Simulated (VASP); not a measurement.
# AlRu5 in VASP: notebook, part 2 of 2

VASP 6.6.1.

## Step 4: Single point, PBE

This run uses another cell than the first one, of 15.90 Å³/atom.

INCAR

```
SYSTEM = AlRu5
ALGO = Normal
EDIFF = 1E-6
ENCUT = 500
GGA = PE
GGA_COMPAT = .FALSE.
ISIF = 2
ISMEAR = 0
LASPH = .TRUE.
LCHARG = .FALSE.
LREAL = .FALSE.
LWAVE = .FALSE.
NBANDS = 46
NELM = 120
PREC = Accurate
SIGMA = 0.2
```

KPOINTS

```
k-points
0
G
  5 5 3
  0 0 0
```

POSCAR

```
AlRu5
1.0
    4.8948902199      0.0000000000      0.0000000000
   -2.4474451100      4.2390992792      0.0000000000
    0.0000000000      0.0000000000      4.5972280272
Al Ru
1 5
Direct
    0.0000000000      0.0000000000      0.0000000000
    0.5000000000      0.0000000000      0.5000000000
    0.0000000000      0.5000000000      0.5000000000
    0.5000000000      0.5000000000      0.5000000000
    0.3333333333      0.6666666667      0.0000001405
    0.6666666667      0.3333333333      0.9999998595
```

Potentials or basis: VASP PAW PBE potentials, release 64 (Al, Ru_pv).

Launch:

```bash
> cat potpaw_PBE.64/Al/POTCAR potpaw_PBE.64/Ru_pv/POTCAR > POTCAR
> mpirun -np 1 vasp_std > vasp.out
```

OUTCAR:

```text
SYSTEM = AlRu5
   EDIFF = 1E-6
   ENCUT = 500
   GGA = PE
   ISIF = 2
   ISMEAR = 0
   LASPH = .TRUE.
   LREAL = .FALSE.
   NELM = 120
   PREC = Accurate

 ion  position               nearest neighbor table
   1  0.000  0.000  0.000-   5 2.83   6 2.83   6 2.83   5 2.83   6 2.83   5 2.83   2 3.36   2 3.36
                             2 3.36   2 3.36   4 3.36   4 3.36   4 3.36   4 3.36   3 3.36   3 3.36
   2  0.500  0.000  0.500-   3 2.45   3 2.45   4 2.45   4 2.45   5 2.70   6 2.70   5 2.70   6 2.70
                             1 3.36   1 3.36   1 3.36   1 3.36
   3  0.000  0.500  0.500-   4 2.45   4 2.45   2 2.45   2 2.45   5 2.70   6 2.70   5 2.70   6 2.70
                             1 3.36   1 3.36   1 3.36   1 3.36
   4  0.500  0.500  0.500-   3 2.45   3 2.45   2 2.45   2 2.45   5 2.70   6 2.70   5 2.70   6 2.70
                             1 3.36   1 3.36   1 3.36   1 3.36
   5  0.333  0.667  0.000-   3 2.70   2 2.70   4 2.70   3 2.70   2 2.70   4 2.70   6 2.83   1 2.83
                             6 2.83   1 2.83   1 2.83   6 2.83
   6  0.667  0.333  1.000-   3 2.70   2 2.70   4 2.70   3 2.70   2 2.70   4 2.70   5 2.83   1 2.83
                             5 2.83   1 2.83   1 2.83   5 2.83

  LATTYP: Found a hexagonal cell.
 ALAT       =     4.8948902199
 C/A-ratio  =     0.9391891995

  Lattice vectors:

 A1 = (   4.8948902199,   0.0000000000,   0.0000000000)
 A2 = (  -2.4474451100,   4.2390992792,   0.0000000000)
 A3 = (   0.0000000000,   0.0000000000,   4.5972280272)

Analysis of symmetry for initial positions (statically):
=====================================================================
 Subroutine PRICEL returns:
 Original cell was already a primitive cell.

 Routine SETGRP: Setting up the symmetry group for a
 hexagonal supercell.

 Subroutine GETGRP returns: Found 24 space group operations
 (whereof 24 operations were pure point group operations)
 out of a pool of 24 trial point group operations.

The static configuration has the point symmetry D_6h.

Analysis of symmetry for dynamics (positions and initial velocities):
=====================================================================
 Subroutine PRICEL returns:
 Original cell was already a primitive cell.

 Routine SETGRP: Setting up the symmetry group for a
 hexagonal supercell.

 Subroutine GETGRP returns: Found 24 space group operations
 (whereof 24 operations were pure point group operations)
 out of a pool of 24 trial point group operations.

The dynamic configuration has the point symmetry D_6h.

 Subroutine INISYM returns: Found 24 space group operations
 (whereof 24 operations are pure point group operations),
 and found     1 'primitive' translations

----------------------------------------------------------------------------------------

                                     Primitive cell

  volume of cell :      95.3921

  direct lattice vectors                    reciprocal lattice vectors
     4.894890220  0.000000000  0.000000000     0.204294674  0.117949585  0.000000000
    -2.447445110  4.239099279  0.000000000     0.000000000  0.235899170  0.000000000
     0.000000000  0.000000000  4.597228027     0.000000000  0.000000000  0.217522384

  length of vectors
     4.894890220  4.894890220  4.597228027     0.235899170  0.235899170  0.217522384

  position of ions in fractional coordinates (direct lattice)
[... 48 lines left out ...]
  0.400000  0.200000  0.000000      6.000000
  0.000000  0.000000  0.333333      2.000000
  0.200000 -0.000000  0.333333     12.000000
  0.400000 -0.000000  0.333333     12.000000
  0.200000  0.200000  0.333333     12.000000
  0.400000  0.200000  0.333333     12.000000
   k-points           NKPTS =     10   k-points in BZ     NKDIM =     10   number of bands    NBANDS=     46
   number of dos      NEDOS =    301   number of ions     NIONS =      6
   total plane-waves  NPLWV =  46656
   dimension x,y,z NGX =    36 NGY =   36 NGZ =   36
   dimension x,y,z NGXF=    72 NGYF=   72 NGZF=   72
   ions per type =               1   5
   NGX,Y,Z   is equivalent  to a cutoff of  12.23, 12.23, 13.02 a.u.
   NGXF,Y,Z  is equivalent  to a cutoff of  24.45, 24.45, 26.04 a.u.
 SYSTEM =  AlRu5
   PREC   = accura    normal or accurate (medium, high low for compatibility)
   ISTART =      0    job   : 0-new  1-cont  2-samecut
   ICHARG =      2    charge: 1-file 2-atom 10-const
   ISPIN  =      1    spin polarized calculation?
   LNONCOLLINEAR =      F non collinear calculations
   LSORBIT =      F    spin-orbit coupling
   LASPH  =      T    aspherical Exc in radial PAW
   ENCUT  =  500.0 eV  36.75 Ry    6.06 a.u.   8.92  8.92  8.38*2*pi/ulx,y,z
   NELM   =    120;   NELMIN=  2; NELMDL= -5     # of ELM steps
   EDIFF  = 0.1E-05   stopping-criterion for ELM
   LREAL  =      F    real-space projection
   EDIFFG = 0.1E-04   stopping-criterion for IOM
   NSW    =      0    number of steps for IOM
   IBRION =     -1    ionic relax: 0-MD 1-quasi-New 2-CG
   NFREE  =      0    steps in history (QN), initial steepest desc. (CG)
   ISIF   =      2    stress and relaxation
   ISYM   =      2    0-nonsym 1-usesym 2-fastsym
   POTIM  = 0.5000    time-step for ionic-motion
   TEBEG  =    0.0;   TEEND  =   0.0 temperature during run
   PSTRESS=    0.0 pullay stress
   NELECT =      73.0000    total number of electrons
   NUPDOWN=      -1.0000    fix difference up-down
   EMIN   =  10.00;   EMAX   =-10.00  energy-range for DOS
   EFERMI =   0.00;   METHOD = LEGACY
   ISMEAR =     0;   SIGMA  =   0.20  broadening in eV -4-tet -1-fermi 0-gaus
   EFERMI_NEDOS =   21; number of points for ismear=-14 and -15
   IALGO  =     38    algorithm
   IMIX   =      4    mixing-type and parameters
     AMIX     =   0.40;   BMIX     =  1.00
     AMIX_MAG =   1.60;   BMIX_MAG =  1.00
  volume/ion in A,a.u.               =      15.90       107.29
  Fermi-wavevector in a.u.,A,eV,Ry     =   1.497424  2.829722 30.508071  2.242280
  Thomas-Fermi vector in A             =   2.609314
   LORBIT       =      0    0 simple, 1 ext, 2 COOP (PROOUT), +10 PAW based schemes
   GGA     = PE    functional components
   LHFCALC =     F    Hartree Fock is set to
   AEXX    =    0.0000 exact exchange contribution
   IVDW    =     0    specifies the selected vdW correction
   LEPSILON=     F    determine dielectric tensor
   LRPA    =     F    only Hartree local field effects (RPA)
 non-spin polarized calculation
 Gauss-broadening in eV      SIGMA  =   0.20
  energy-cutoff  :      500.00
  volume of cell :       95.39
 maximum number of plane-waves:      2443
 NGX is ok and might be reduce to    36

 number of electron      72.9999998 magnetization

 Free energy of the ion-electron system (eV)
  ---------------------------------------------------
  ext. energy  EPLUGINS =         0.00000000
  ---------------------------------------------------
  free energy    TOTEN  =       -46.80945502 eV

  energy without entropy =      -46.64639758  energy(sigma->0) =      -46.72792630

 E-fermi :   9.9890     XC(G=0): -12.5294

 val. band max:        9.9495675100   @ k =   0.2000  -0.0000   0.0000
 cond. band min:      10.0162646138   @ k =   0.4000   0.2000   0.3333
 fundamental gap:      0.0666971038
 Fermi energy:         9.9890481625

 k-point     1 :       0.0000    0.0000    0.0000
  band No.  band energies     occupation
      1     -34.2473      2.00000
      2     -33.3296      2.00000
      3     -33.3048      2.00000
      4     -33.3048      2.00000
      5     -32.8127      2.00000
      6     -32.8127      2.00000
[... 479 lines left out ...]
     45      12.6344      0.00000
     46      13.3997      0.00000

------------------------ aborting loop because EDIFF is reached ----------------------------------------

  FORCE on cell =-STRESS in cart. coord.  units (eV):
  Direction    XX          YY          ZZ          XY          YZ          ZX
  --------------------------------------------------------------------------------------
  -------------------------------------------------------------------------------------
  Total       -0.3492445     -0.3492445     -0.0916734      0.0000000     -0.0000000      0.0000000
  in kB       -5.8658037     -5.8658037     -1.5397193      0.0000000     -0.0000000      0.0000000
  external PRESSURE =      -4.4237756 kB  Pullay stress =       0.0000000 kB

 VOLUME and BASIS-vectors are now :
 -----------------------------------------------------------------------------
  energy-cutoff  :      500.00
  volume of cell :       95.39
      direct lattice vectors                 reciprocal lattice vectors
     4.894890220  0.000000000  0.000000000     0.204294674  0.117949585  0.000000000
    -2.447445110  4.239099279  0.000000000     0.000000000  0.235899170  0.000000000
     0.000000000  0.000000000  4.597228027     0.000000000  0.000000000  0.217522384

 POSITION                                       TOTAL-FORCE (eV/Angst)
 -----------------------------------------------------------------------------------
      0.00000      0.00000      0.00000        -0.000000      0.000000      0.000000
      2.44745      0.00000      2.29861        -0.000000      0.000000      0.000000
     -1.22372      2.11955      2.29861        -0.000000      0.000000      0.000000
      1.22372      2.11955      2.29861        -0.000000      0.000000      0.000000
     -0.00000      2.82607      0.00000         0.000000     -0.000000      0.000000
      2.44745      1.41303      4.59723        -0.000000      0.000000      0.000000
 -----------------------------------------------------------------------------------
    total drift:                                0.000000     -0.000000      0.000000

  FREE ENERGIE OF THE ION-ELECTRON SYSTEM (eV)
  ---------------------------------------------------
  free  energy   TOTEN  =       -46.8094550205 eV

  energy  without entropy=      -46.6463975760  energy(sigma->0) =      -46.72792630
```

OSZICAR:

```text
N       E                     dE             d eps       ncg     rms          rms(c)
DAV:   1     0.848227451186E+03    0.84823E+03   -0.42243E+04   960   0.161E+03
DAV:   2    -0.189933629292E+02   -0.86722E+03   -0.84235E+03   968   0.510E+02
DAV:   3    -0.487905146449E+02   -0.29797E+02   -0.28408E+02  1134   0.940E+01
DAV:   4    -0.493813775310E+02   -0.59086E+00   -0.58847E+00  1026   0.115E+01
DAV:   5    -0.493945902715E+02   -0.13213E-01   -0.13211E-01  1138   0.170E+00    0.258E+01
DAV:   6    -0.470997641037E+02    0.22948E+01   -0.86119E+00   996   0.181E+01    0.835E+00
DAV:   7    -0.471630214603E+02   -0.63257E-01   -0.19791E+00   988   0.969E+00    0.675E+00
DAV:   8    -0.468662696863E+02    0.29675E+00   -0.20005E+00  1032   0.752E+00    0.327E+00
DAV:   9    -0.468101582278E+02    0.56111E-01   -0.16576E-01   980   0.270E+00    0.451E-01
DAV:  10    -0.468094824487E+02    0.67578E-03   -0.57631E-03  1060   0.505E-01    0.167E-01
DAV:  11    -0.468094470294E+02    0.35419E-04   -0.71989E-04  1096   0.178E-01    0.467E-02
DAV:  12    -0.468094562167E+02   -0.91874E-05   -0.40687E-05  1052   0.383E-02    0.180E-02
DAV:  13    -0.468094574346E+02   -0.12178E-05   -0.31365E-06   810   0.112E-02    0.480E-03
DAV:  14    -0.468094552083E+02    0.22263E-05   -0.81829E-07   514   0.593E-03    0.100E-03
DAV:  15    -0.468094550205E+02    0.18777E-06   -0.87659E-08   502   0.165E-03
   1 F= -.46809455E+02 E0= -.46727926E+02  d E =-.163057E+00
```

It took 33 s on 1 thread of Intel Xeon 8481C, shared host; peak memory 0.22 GiB.

Results:

```yaml
Free_energy: -46.8095 eV
Pressure: -0.4 GPa
Band_gap_on_the_k_mesh: zero (an odd number of electrons rules out a gap without spin polarisation)
```

Levels at points of the mesh, in eV from the Fermi level:
```csv
k point,band 33,band 34,band 35,band 36,band 37,band 38,band 39,band 40
"(0.00, 0.00, 0.00)",-0.34,-0.27,0.12,0.12,0.33,0.42,0.42,1.61
```

Caveat: the k points lie up to 0.46 Å⁻¹ apart, too coarse for converged energies and pressures of a metal.

## Step 5: Summary

| cell | k mesh | gap on the mesh (eV) | pressure (GPa) |
| --- | --- | --- | --- |
| a = 4.331, b = 4.331, c = 5.276 Å, angles 90.0, 90.0, 120.0°, 6 atoms, atomic positions A | 5 × 5 × 3 | none | 0.1 |
| a = 4.872, b = 4.872, c = 4.614 Å, angles 90.0, 90.0, 120.0°, 6 atoms, atomic positions B | 4 × 4 × 4 | none | 0.0 |
| a = 4.895, b = 4.895, c = 4.597 Å, angles 90.0, 90.0, 120.0°, 6 atoms, atomic positions B | 5 × 5 × 3 | none | -0.4 |

Alike in all rows: task single point; level PBE; potentials or basis VASP PAW PBE potentials, release 64 (Al, Ru_pv); no spin polarisation; cutoff (eV) 500; smearing gaussian 0.2 eV.

Caveats: all runs use coarse meshes.

Absolute energies hang on the potentials; compare differences alone.

The gap in the log of VASP goes by the Fermi energy; the results here count the filled bands.